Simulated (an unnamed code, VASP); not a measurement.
# Two plane-wave programs on VSn7O16

```xyz
24
Lattice="-4.7380 4.7380 3.1865 4.7380 -4.7380 3.1865 4.7380 4.7380 -3.1865" Properties=species:S:1:pos:R:3 pbc="T T T"
V     0.0000    0.0000    0.0058
Sn    0.0000    0.0000    3.1910
Sn    0.0000    4.7380    0.0048
Sn    4.7380    0.0000    0.0048
Sn    2.3696    2.3696    1.5987
Sn    2.3684    2.3684   -1.5878
Sn    2.3700   -2.3700    1.5982
Sn   -2.3700    2.3700    1.5982
O     1.3867    1.3867    0.0054
O     1.4566    1.4566    3.1913
O     1.4952    6.1347    0.0047
O     6.1347    1.4952    0.0047
O     0.9236    3.8145    1.5981
O     5.6615   -0.9236    1.5981
O     0.8907   -0.8907    1.5076
O     0.8905   -0.8905    4.8757
O     3.2814    3.2814    0.0048
O     3.3513    3.3513    3.1919
O    -1.3967    3.2428    3.1912
O     3.2428   -1.3967    3.1912
O     3.8145    0.9236    1.5981
O    -0.9236    5.6615    1.5981
O    -0.8905    0.8905    4.8757
O    -0.8907    0.8907    1.5076
```

Alike in both runs: functional PBE; k mesh 4 × 4 × 4; occupations fermi-dirac, width 0.01 eV; collinear spin.

The unnamed code relaxed the structure, and its values are those at the end. VASP's run is a single point on that final structure, the one shown.

|  | VASP | unnamed code |
| --- | --- | --- |
| version | VASP 6.6.1 | unnamed code |
| potentials or method | VASP PAW PBE potentials, release 64 (V_sv, Sn_d, O) | plane-wave PAW, scalar-relativistic |
| plane-wave cutoff (eV) | 520 | 420 |
| valence electrons in the cell | 207 | 207 |

|  | VASP | unnamed code | unnamed code less VASP |
| --- | --- | --- | --- |
| pressure (GPa) | 6.1 | 5.4 | -0.67 |
| rms of the force components (eV/Å) | 0.009 | 0.005 | -0.0033 |
| net moment per atom (μB) | 0.04 | 0.04 | 0.000 |
| size of the moment on the site where the two differ most (μB) | 0.96 | 0.79 | -0.176 |

Site moments also hang on the region over which each program counts them. With one functional, cell and mesh, what is left measures potentials, basis and numerics. The unnamed code's warnings: stress scf threshold loose.

How long it took:

|  | unnamed code | VASP |
| --- | --- | --- |
| wall time | 218 s | not given |
| run on | 4 threads | 4 cores (one MPI rank each) |
| processor | Arm Neoverse V1 | Intel Xeon 6975P-C (Granite Rapids) |
| launch command | `dft run input.yaml --threads 4 --pin off --max-ram 10240MiB --backend cpu --events-out ev --progress --plain --runs-dir out` | `mpirun -np 4 vasp_std > vasp.out` |

Each run was timed once on a host shared with other jobs, which can slow it. The unnamed code's time covers its whole relaxation, of 5 steps. The unnamed code was a development build. These times show the scale of the cost.
